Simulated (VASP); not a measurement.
A run of VASP 6.6.1 is set up as follows.

File INCAR:

```
PREC = Accurate
ENCUT = 520
EDIFF = 1E-8
ISMEAR = -1
SIGMA = 0.03
LREAL = False
LASPH = True
NELM = 150
ALGO = Normal
ISIF = 2
LWAVE = False
LCHARG = False
MAGMOM = 0 0 0 0 0 0
LORBIT = 11
LSORBIT = True
GGA_COMPAT = False
LORBMOM = True
GGA = PE
LEFG = True
NBANDS = 38
```

The input KPOINTS:

```
regular mesh
0
Gamma
  12 12 7
```

File POSCAR:

```
Tl
1.0
    3.4559983565      0.0000000000      0.0000000000
   -1.7279991783      2.9929823722      0.0000000000
    0.0000000000      0.0000000000      5.5250000000
Tl
2
Direct
    0.3333333333      0.6666666667      0.2500000000
    0.6666666667      0.3333333333      0.7500000000
```

Potentials or basis: VASP PAW PBE potentials, release 64 (Tl_d).

Launch:

```console
$ cat potpaw_PBE.64/Tl_d/POTCAR > POTCAR
$ mpirun -np 1 vasp_ncl > vasp.out
```

Predict the net moment.

0.00 μB per cell.

Estimate the pressure.

2.8 GPa.

Moments on the atoms (μB; x, y, z):
```
Tl  0.00 0.00 0.00
Tl  0.00 0.00 0.00
```

Caveat: without QUAD_EFG the Cq values of the log hold for a quadrupole moment of 1 mb, not for the nuclei.

Time and hardware: the VASP run behind this (2 atoms in its input) took 5.1 min (wall time) on one MPI rank of Intel Xeon 8481C. The host was shared with other jobs.
